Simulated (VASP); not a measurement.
Here is a VASP 6.6.1 calculation.

The input INCAR:

```
SYSTEM = FePt
ALGO = Normal ; EDIFF = 1E-6
ENCUT = 520 ; GGA = PE
ISIF = 2 ; ISMEAR = -1
ISPIN = 2 ; LASPH = .TRUE.
LCHARG = .FALSE. ; LMAXMIX = 4
LORBIT = 11 ; LREAL = .FALSE.
LWAVE = .FALSE. ; MAGMOM = 2.35 0.05
NBANDS = 20 ; NELM = 150
NUPDOWN = 2.1 ; PREC = Accurate
SIGMA = 0.05
```

The input KPOINTS:

```
k-points
0
G
  10 10 7
  0 0 0
```

File POSCAR:

```
FePt
1.0
    2.7235000000      0.0000000000      0.0000000000
    0.0000000000      2.7235000000      0.0000000000
    0.0000000000      0.0000000000      3.7200000000
Fe Pt
1 1
Direct
    0.0000000000      0.0000000000      0.0000000000
    0.5000000000      0.5000000000      0.5000000000
```

Potentials or basis: VASP PAW PBE potentials, release 64 (Fe, Pt).

The run is started by

```bash
$ cat potpaw_PBE.64/Fe/POTCAR potpaw_PBE.64/Pt/POTCAR > POTCAR
$ mpirun -np 1 vasp_std > vasp.out
```

Task: What does it give for the pressure?

Result: -4.7 GPa.

Stress tensor (GPa, compression positive):
```
-6.44  0.00  0.00
 0.00 -6.44  0.00
 0.00  0.00 -1.23
```

Caveat: the stress differs along the axes, from -6 to -1 GPa; the total moment is fixed, so each spin has its own Fermi level and the state may be an excited one.

The PBE single point behind this (2 atoms in its input) took 61 s on one MPI rank of Intel Xeon 8481C. The host was shared with other jobs.
